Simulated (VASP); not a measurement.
A run of VASP 6.6.1 is set up as follows.

INCAR

```
SYSTEM = Cs
PREC     = Accurate       ! precision mode
ENCUT    = 500            ! plane-wave cutoff, eV
EDIFF    = 1E-7           ! SCF threshold, eV
ISMEAR   = 0              ! smearing method
SIGMA    = 0.1            ! smearing width, eV
LREAL    = .False.        ! projectors in reciprocal space
LASPH    = .True.         ! aspherical terms in the spheres
NELM     = 120            ! most SCF steps
ALGO     = Normal         ! electronic algorithm
ISIF     = 3              ! what is computed and relaxed
LWAVE    = .False.        ! write WAVECAR
LCHARG   = .False.        ! write CHGCAR
GGA      = CA             ! functional
IBRION   = 2              ! ionic algorithm
NSW      = 70             ! ionic steps
EDIFFG   = -0.005         ! ionic threshold
GGA_COMPAT= .False.      
NELMIN   = 4
```

Contents of KPOINTS:

```
Automatic mesh
0
Gamma
  10 10 10
  0 0 0
```

POSCAR

```
Cs
1.0
   -3.0794321596      3.0794321596      3.0794321596
    3.0794321596     -3.0794321596      3.0794321596
    3.0794321596      3.0794321596     -3.0794321596
Cs
1
Direct
    0.0000000000      0.0000000000      0.0000000000
```

Potentials or basis: VASP PAW LDA potentials, release 64 (Cs_sv).

Run with:

```console
$ cat potpaw_LDA.64/Cs_sv/POTCAR > POTCAR
$ mpirun -np 1 vasp_std > vasp.out
```

(1) Estimate the relaxed volume.

(2) Estimate the space group after relaxing (to 0.1 Å).

(3) What does it give for the band gap on the k mesh?

(4) What does it give for the relaxed cell?

## Answers

(1) 95.35 Å³/atom.

(2) Im-3m (No. 229).

(3) zero (an odd number of electrons rules out a gap without spin polarisation).

(4) a = 4.985 Å, b = 4.985 Å, c = 4.985 Å, α = 109.47°, β = 109.47°, γ = 109.47°.

Caveat: the volume moved by over 15 % at a fixed basis, so the end points are rough; spin-orbit coupling is left out, which moves the levels of the heavy elements.

Run time: the LDA cell relaxation behind this took 66 s on one MPI rank of Intel Xeon 8481C. The host was shared with other jobs.
